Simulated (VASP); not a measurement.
# BaMnAsCl (P4/nmm) in VASP: single point with PBE

Aim: the single point of BaMnAsCl with PBE.

Everything below comes from runs of VASP 6.6.1. Logs are shortened: lines on timing, memory, paths and dates and some standing lists are left out, and cuts for length are marked.

## 1. The cell of the first run

The structure is tetragonal, space group P4/nmm (No. 129). Conventional cell: a = 4.454 Å, b = 4.454 Å, c = 10.128 Å, α = 90.00°, β = 90.00°, γ = 90.00°. Ba (site symmetry 4mm) has 4 Cl at 2.79 Å and 4 As at 3.69 Å within 3.7 Å. Within 3.5 Å of Mn (site symmetry -4m2) lie 4 As at 2.66 Å and 4 Mn at 3.15 Å. As (site symmetry 4mm) has 4 Mn at 2.66 Å within 3.5 Å. Cl (site symmetry -4m2) has 4 Ba at 2.79 Å and 4 Cl at 3.15 Å within 3.7 Å.

## 2. Single point, PBE

File INCAR:

```
SYSTEM = BaMnAsCl
PREC = Accurate ; ENCUT = 500
EDIFF = 1E-6 ; ISMEAR = -1
SIGMA = 0.1 ; LREAL = .False.
LASPH = .True. ; NELM = 120
ALGO = Normal ; ISIF = 2
LWAVE = .False. ; LCHARG = .True.
GGA = PE ; LELF = .True.
LVHAR = .True. ; NBANDS = 45
GGA_COMPAT = .False.
```

File KPOINTS:

```
regular mesh
0
Gamma
  4 4 2
  0 0 0
```

File POSCAR:

```
BaMnAsCl
1.0
    4.4536670000      0.0000000000      0.0000000000
    0.0000000000      4.4536670000      0.0000000000
    0.0000000000      0.0000000000     10.1280000000
Ba Mn As Cl
2 2 2 2
Direct
    0.2500000000      0.2500000000      0.3334300000
    0.7500000000      0.7500000000      0.6665700000
    0.2500000000      0.7500000000      0.0000000000
    0.7500000000      0.2500000000      0.0000000000
    0.7500000000      0.7500000000      0.1444000000
    0.2500000000      0.2500000000      0.8556000000
    0.2500000000      0.7500000000      0.5000000000
    0.7500000000      0.2500000000      0.5000000000
```

Potentials or basis: VASP PAW PBE potentials, release 64 (Ba_sv, Mn_pv, As, Cl).

Launch:

```
cat potpaw_PBE.64/Ba_sv/POTCAR potpaw_PBE.64/Mn_pv/POTCAR potpaw_PBE.64/As/POTCAR potpaw_PBE.64/Cl/POTCAR > POTCAR
mpirun -np 1 vasp_std > vasp.out
```

OUTCAR:

```text
SYSTEM = BaMnAsCl
   PREC = Accurate
   ENCUT = 500
   EDIFF = 1E-6
   ISMEAR = -1
   LREAL = .False.
   LASPH = .True.
   NELM = 120
   ISIF = 2
   GGA = PE

 ion  position               nearest neighbor table
   1  0.250  0.250  0.333-   7 2.79   8 2.79   7 2.79   8 2.79   5 3.69   5 3.69   5 3.69   5 3.69
                             2 4.62   2 4.62   2 4.62   2 4.62
   2  0.750  0.750  0.667-   7 2.79   8 2.79   8 2.79   7 2.79   6 3.69   6 3.69   6 3.69   6 3.69
                             1 4.62   1 4.62   1 4.62   1 4.62
   3  0.250  0.750  0.000-   5 2.66   6 2.66   6 2.66   5 2.66   4 3.15   4 3.15   4 3.15   4 3.15

   4  0.750  0.250  0.000-   5 2.66   6 2.66   5 2.66   6 2.66   3 3.15   3 3.15   3 3.15   3 3.15

   5  0.750  0.750  0.144-   3 2.66   4 2.66   4 2.66   3 2.66   1 3.69   1 3.69   1 3.69   1 3.69

   6  0.250  0.250  0.856-   3 2.66   4 2.66   3 2.66   4 2.66   2 3.69   2 3.69   2 3.69   2 3.69

   7  0.250  0.750  0.500-   1 2.79   2 2.79   1 2.79   2 2.79
   8  0.750  0.250  0.500-   1 2.79   2 2.79   2 2.79   1 2.79

  LATTYP: Found a simple tetragonal cell.
 ALAT       =     4.4536670000
 C/A-ratio  =     2.2740811111

  Lattice vectors:

 A1 = (   4.4536670000,   0.0000000000,   0.0000000000)
 A2 = (   0.0000000000,   4.4536670000,   0.0000000000)
 A3 = (   0.0000000000,   0.0000000000,  10.1280000000)

Analysis of symmetry for initial positions (statically):
=====================================================================
 Subroutine PRICEL returns:
 Original cell was already a primitive cell.

 Routine SETGRP: Setting up the symmetry group for a
 simple tetragonal supercell.

 Subroutine GETGRP returns: Found 16 space group operations
 (whereof  4 operations were pure point group operations)
 out of a pool of 16 trial point group operations.

The static configuration has the point symmetry C_2h.
 The point group associated with its full space group is D_4h.

Analysis of symmetry for dynamics (positions and initial velocities):
=====================================================================
 Subroutine PRICEL returns:
 Original cell was already a primitive cell.

 Routine SETGRP: Setting up the symmetry group for a
 simple tetragonal supercell.

 Subroutine GETGRP returns: Found 16 space group operations
 (whereof  4 operations were pure point group operations)
 out of a pool of 16 trial point group operations.

The dynamic configuration has the point symmetry C_2h.
 The point group associated with its full space group is D_4h.

 Subroutine INISYM returns: Found 16 space group operations
 (whereof  4 operations are pure point group operations),
 and found     1 'primitive' translations

----------------------------------------------------------------------------------------

                                     Primitive cell

  volume of cell :     200.8904

  direct lattice vectors                    reciprocal lattice vectors
     4.453667000  0.000000000  0.000000000     0.224534075  0.000000000  0.000000000
     0.000000000  4.453667000  0.000000000     0.000000000  0.224534075  0.000000000
     0.000000000  0.000000000 10.128000000     0.000000000  0.000000000  0.098736177

  length of vectors
     4.453667000  4.453667000 10.128000000     0.224534075  0.224534075  0.098736177

  position of ions in fractional coordinates (direct lattice)
     0.250000000  0.250000000  0.333430000
     0.750000000  0.750000000  0.666570000
     0.250000000  0.750000000  0.000000000
     0.750000000  0.250000000  0.000000000
     0.750000000  0.750000000  0.144400000
     0.250000000  0.250000000  0.855600000
     0.250000000  0.750000000  0.500000000
     0.750000000  0.250000000  0.500000000

  ion indices of the primitive-cell ions
   primitive index   ion index
                 1           1
                 2           2
                 3           3
                 4           4
                 5           5
                 6           6
                 7           7
                 8           8

----------------------------------------------------------------------------------------

 KPOINTS: regular mesh

Automatic generation of k-mesh.
 Grid dimensions read from file:
 generate k-points for:    4    4    2

 Generating k-lattice:

  Cartesian coordinates                     Fractional coordinates (reciprocal lattice)
     0.056133519  0.000000000  0.000000000     0.250000000  0.000000000  0.000000000
     0.000000000  0.056133519  0.000000000     0.000000000  0.250000000  0.000000000
     0.000000000  0.000000000  0.049368088     0.000000000  0.000000000  0.500000000

  Length of vectors
     0.056133519  0.056133519  0.049368088

  Shift w.r.t. Gamma in fractional coordinates (k-lattice)
     0.000000000  0.000000000  0.000000000

 Subroutine IBZKPT returns following result:
 ===========================================

 Found     12 irreducible k-points:

 Following reciprocal coordinates:
            Coordinates               Weight
  0.000000  0.000000  0.000000      1.000000
  0.250000  0.000000  0.000000      4.000000
  0.500000  0.000000  0.000000      2.000000
  0.250000  0.250000  0.000000      4.000000
  0.500000  0.250000  0.000000      4.000000
  0.500000  0.500000  0.000000      1.000000
  0.000000  0.000000  0.500000      1.000000
  0.250000  0.000000  0.500000      4.000000
  0.500000  0.000000  0.500000      2.000000
  0.250000  0.250000  0.500000      4.000000
  0.500000  0.250000  0.500000      4.000000
  0.500000  0.500000  0.500000      1.000000
   k-points           NKPTS =     12   k-points in BZ     NKDIM =     12   number of bands    NBANDS=     45
   number of dos      NEDOS =    301   number of ions     NIONS =      8
   total plane-waves  NPLWV =  81920
   dimension x,y,z NGX =    32 NGY =   32 NGZ =   80
   dimension x,y,z NGXF=    64 NGYF=   64 NGZF=  160
   ions per type =               2   2   2   2
   NGX,Y,Z   is equivalent  to a cutoff of  11.94, 11.94, 13.13 a.u.
   NGXF,Y,Z  is equivalent  to a cutoff of  23.89, 23.89, 26.26 a.u.
 SYSTEM =  BaMnAsCl
   PREC   = accura    normal or accurate (medium, high low for compatibility)
   ISTART =      0    job   : 0-new  1-cont  2-samecut
   ICHARG =      2    charge: 1-file 2-atom 10-const
   ISPIN  =      1    spin polarized calculation?
   LNONCOLLINEAR =      F non collinear calculations
   LSORBIT =      F    spin-orbit coupling
   LASPH  =      T    aspherical Exc in radial PAW
   ENCUT  =  500.0 eV  36.75 Ry    6.06 a.u.   8.12  8.12 18.47*2*pi/ulx,y,z
   NELM   =    120;   NELMIN=  2; NELMDL= -5     # of ELM steps
   EDIFF  = 0.1E-05   stopping-criterion for ELM
   LREAL  =      F    real-space projection
   EDIFFG = 0.1E-04   stopping-criterion for IOM
   NSW    =      0    number of steps for IOM
   IBRION =     -1    ionic relax: 0-MD 1-quasi-New 2-CG
   NFREE  =      0    steps in history (QN), initial steepest desc. (CG)
   ISIF   =      2    stress and relaxation
   ISYM   =      2    0-nonsym 1-usesym 2-fastsym
   POTIM  = 0.5000    time-step for ionic-motion
   TEBEG  =    0.0;   TEEND  =   0.0 temperature during run
   PSTRESS=    0.0 pullay stress
   NELECT =      70.0000    total number of electrons
   NUPDOWN=      -1.0000    fix difference up-down
   EMIN   =  10.00;   EMAX   =-10.00  energy-range for DOS
   EFERMI =   0.00;   METHOD = LEGACY
   ISMEAR =    -1;   SIGMA  =   0.10  broadening in eV -4-tet -1-fermi 0-gaus
   EFERMI_NEDOS =   21; number of points for ismear=-14 and -15
   IALGO  =     38    algorithm
   IMIX   =      4    mixing-type and parameters
     AMIX     =   0.40;   BMIX     =  1.00
     AMIX_MAG =   1.60;   BMIX_MAG =  1.00
  volume/ion in A,a.u.               =      25.11       169.46
  Fermi-wavevector in a.u.,A,eV,Ry     =   1.152005  2.176974 18.056510  1.327116
  Thomas-Fermi vector in A             =   2.288659
   LORBIT       =      0    0 simple, 1 ext, 2 COOP (PROOUT), +10 PAW based schemes
   GGA     = PE    functional components
   LHFCALC =     F    Hartree Fock is set to
   AEXX    =    0.0000 exact exchange contribution
   IVDW    =     0    specifies the selected vdW correction
   LEPSILON=     F    determine dielectric tensor
   LRPA    =     F    only Hartree local field effects (RPA)
 non-spin polarized calculation
  energy-cutoff  :      500.00
  volume of cell :      200.89
 maximum number of plane-waves:      5160
   NGX = 17   NGY = 17   NGZ = 37

 number of electron      69.9999968 magnetization

 Free energy of the ion-electron system (eV)
  ---------------------------------------------------
  ext. energy  EPLUGINS =         0.00000000
  ---------------------------------------------------
  free energy    TOTEN  =       -40.30801915 eV

  energy without entropy =      -39.94338529  energy(sigma->0) =      -40.12570222

 E-fermi :   4.4216     XC(G=0):  -9.5088

 val. band max:        4.4128179349   @ k =   0.2500   0.0000   0.0000
 cond. band min:       4.4401052613   @ k =   0.2500   0.2500   0.5000
 fundamental gap:      0.0272873264
 Fermi energy:         4.4216486940

 k-point     1 :       0.0000    0.0000    0.0000
  band No.  band energies     occupation
      1     -43.2684      2.00000
      2     -43.2684      2.00000
      3     -43.2399      2.00000
      4     -43.2399      2.00000
      5     -43.0943      2.00000
      6     -43.0882      2.00000
[... 37 lines left out ...]
     44       6.9670      0.00000
     45       7.0317      0.00000

 k-point     2 :       0.2500    0.0000    0.0000
  band No.  band energies     occupation
      1     -43.2644      2.00000
      2     -43.2642      2.00000
      3     -43.2443      2.00000
      4     -43.2440      2.00000
      5     -43.0933      2.00000
      6     -43.0891      2.00000
[... 37 lines left out ...]
     44       7.3468      0.00000
     45       7.4852      0.00000

 k-point     3 :       0.5000    0.0000    0.0000
  band No.  band energies     occupation
      1     -43.2546      2.00000
      2     -43.2546      2.00000
      3     -43.2541      2.00000
      4     -43.2541      2.00000
      5     -43.0912      2.00000
      6     -43.0912      2.00000
[... 37 lines left out ...]
     44       7.4237      0.00000
     45       7.8819      0.00000

 k-point     4 :       0.2500    0.2500    0.0000
  band No.  band energies     occupation
      1     -43.2701      2.00000
      2     -43.2558      2.00000
      3     -43.2528      2.00000
      4     -43.2386      2.00000
      5     -43.0927      2.00000
      6     -43.0897      2.00000
[... 325 lines left out ...]
     44       7.8710      0.00000
     45       7.8763      0.00000

 k-point    11 :       0.5000    0.2500    0.5000
  band No.  band energies     occupation
      1     -43.2666      2.00000
      2     -43.2666      2.00000
      3     -43.2422      2.00000
      4     -43.2422      2.00000
      5     -43.0912      2.00000
      6     -43.0912      2.00000
[... 37 lines left out ...]
     44       7.4816      0.00000
     45       8.2984      0.00000

 k-point    12 :       0.5000    0.5000    0.5000
  band No.  band energies     occupation
      1     -43.2718      2.00000
      2     -43.2718      2.00000
      3     -43.2373      2.00000
      4     -43.2373      2.00000
      5     -43.0912      2.00000
      6     -43.0912      2.00000
[... 37 lines left out ...]
     44       8.0036      0.00000
     45       8.3985      0.00000

------------------------ aborting loop because EDIFF is reached ----------------------------------------

  FORCE on cell =-STRESS in cart. coord.  units (eV):
  Direction    XX          YY          ZZ          XY          YZ          ZX
  --------------------------------------------------------------------------------------
  -------------------------------------------------------------------------------------
  Total       -0.7940966     -0.7940966      1.1252452      0.0000000      0.0000000      0.0000000
  in kB       -6.3332226     -6.3332226      8.9742586      0.0000000      0.0000000      0.0000000
  external PRESSURE =      -1.2307289 kB  Pullay stress =       0.0000000 kB

 VOLUME and BASIS-vectors are now :
 -----------------------------------------------------------------------------
  energy-cutoff  :      500.00
  volume of cell :      200.89
      direct lattice vectors                 reciprocal lattice vectors
     4.453667000  0.000000000  0.000000000     0.224534075  0.000000000  0.000000000
     0.000000000  4.453667000  0.000000000     0.000000000  0.224534075  0.000000000
     0.000000000  0.000000000 10.128000000     0.000000000  0.000000000  0.098736177

 POSITION                                       TOTAL-FORCE (eV/Angst)
 -----------------------------------------------------------------------------------
      1.11342      1.11342      3.37698         0.000000      0.000000     -3.771075
      3.34025      3.34025      6.75102         0.000000      0.000000      3.771075
      1.11342      3.34025      0.00000        -0.000000     -0.000000     -0.000000
      3.34025      1.11342      0.00000        -0.000000      0.000000      0.000000
      3.34025      3.34025      1.46248        -0.000000      0.000000     -2.013595
      1.11342      1.11342      8.66552         0.000000      0.000000      2.013595
      1.11342      3.34025      5.06400         0.000000     -0.000000      0.000000
      3.34025      1.11342      5.06400        -0.000000      0.000000      0.000000
 -----------------------------------------------------------------------------------
    total drift:                                0.000000     -0.000000     -0.000000

  FREE ENERGIE OF THE ION-ELECTRON SYSTEM (eV)
  ---------------------------------------------------
  free  energy   TOTEN  =       -40.3080191503 eV

  energy  without entropy=      -39.9433852915  energy(sigma->0) =      -40.12570222
```

It took 2.6 min on 1 thread of Intel Xeon 8481C, shared host; peak memory 0.33 GiB.

Results:

```
Free energy            : -40.3080 eV
Pressure               : -0.1 GPa
Largest force          : 3.771 eV/Å
Band gap on the k mesh : zero (bands 35 and 36 overlap by 0.55 eV)
```

Forces on the atoms (eV/Å):
```
Ba   0.000  0.000 -3.771
Ba   0.000  0.000  3.771
Mn   0.000  0.000  0.000
Mn   0.000  0.000  0.000
As   0.000  0.000 -2.014
As   0.000  0.000  2.014
Cl   0.000  0.000  0.000
Cl   0.000  0.000  0.000
```

Caveat: spin-orbit coupling is left out, which moves the levels of the heavy elements; the run has no spin polarisation; forces of over 1 eV/Å act on the atoms, so gaps and moduli don't describe the material at rest. Spin polarisation is off, so any magnetic state and its effect on volume and gap are missing.

The gap in the log of VASP goes by the Fermi energy; the results here count the filled bands.